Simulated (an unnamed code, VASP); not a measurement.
# One calculation of Mo, two programs

File POSCAR:

```
Mo
1.0
    4.5921918889      0.0000000000      0.0000000000
   -2.2960959445      3.9769548349      0.0000000000
    0.0000000000      0.0000000000      2.5131310432
Mo
3
Direct
    0.0000000000      1.0000000000      1.0000000000
    0.3333333333      0.6666666667      0.5000000000
    0.6666666667      0.3333333333      0.5000000000
```

The input INCAR.step1:

```
ALGO = Normal
EDIFF = 1E-4
ENCUT = 520
GGA = PE
ISMEAR = -1
LASPH = T
LCHARG = F
LREAL = F
LWAVE = T
NBANDS = 28
NELM = 100
PREC = Accurate
SIGMA = 0.1
```

File INCAR.step2:

```
ALGO = Normal
EDIFF = 1E-7
ENCUT = 520
ISIF = 2
ISMEAR = -1
ISTART = 1
LASPH = T
LCHARG = F
LMIXTAU = T
LREAL = F
LWAVE = F
METAGGA = R2SCAN
NBANDS = 28
NELM = 100
PREC = Accurate
SIGMA = 0.1
```

The input KPOINTS:

```
k-points
0
Gamma
  9 9 14
```

Input for the unnamed code:

```yaml
crystal:
  lattice:
    - [4.5921918889, 0.0, 0.0]
    - [-2.2960959445, 3.9769548349, 0.0]
    - [0.0, 0.0, 2.5131310432]
  atoms:
    - { symbol: Mo, position: [0.0, 1.0, 1.0] }
    - { symbol: Mo, position: [0.3333333333, 0.6666666667, 0.5] }
    - { symbol: Mo, position: [0.6666666667, 0.3333333333, 0.5] }
hamiltonian:
  xc: r2scan
  pseudopotentials:
    kind: paw
    paw:
      Mo: "pseudopotentials/Mo.paw"
basis:
  ecutwfc: 500
  fft_grid_basis: typed
kpoints:
  mp_grid: { grid: [9, 9, 14], shift: [0, 0, 0] }
magnetization:
  spin_polarized: false
scf:
  occupations: { method: fermi_dirac, width: 0.1 }
  lower_state_search: "off"
output:
  stress: true
```

Alike in both runs: task single point; functional r2SCAN; k mesh 9 × 9 × 14; occupations fermi-dirac, width 0.1 eV; no spin polarisation.

```csv
,VASP,unnamed code
version,VASP 6.6.1,unnamed code
potentials or method,"VASP PAW PBE potentials, release 64 (Mo_sv)","plane waves (500 eV) with PAW, scalar-relativistic"
plane-wave cutoff (eV),520,500
valence electrons in the cell,42,42
```

VASP gave:

```
pressure (GPa)                                                : 12.4
traceless stress, the component that is largest in VASP (GPa) : 0.09
```

Q: Estimate the unnamed code's values.

A: Pressure (GPa): 11.1; traceless stress, the component that is largest in VASP (GPa): -0.23.

VASP's potentials were made for PBE, not for r2SCAN.

Run times:

|  | unnamed code | VASP |
| --- | --- | --- |
| wall time | 15 s | not given |
| run on | 1 thread | 1 core |
| processor | Intel Xeon Platinum 8259CL (Skylake/Cascade Lake) | Intel Xeon Platinum 8488C (Sapphire Rapids) |
| launch command | `dft run input.yaml --threads 1 --pin off --max-ram 3584MiB --backend cpu --events-out ev --progress --plain --runs-dir out` | `mpirun -np 1 vasp_std > vasp.out` |

Each run was timed once on a shared host, so it is rough. A run may also have computed things that aren't shown. The unnamed code was a development build. These times show the scale of the cost.
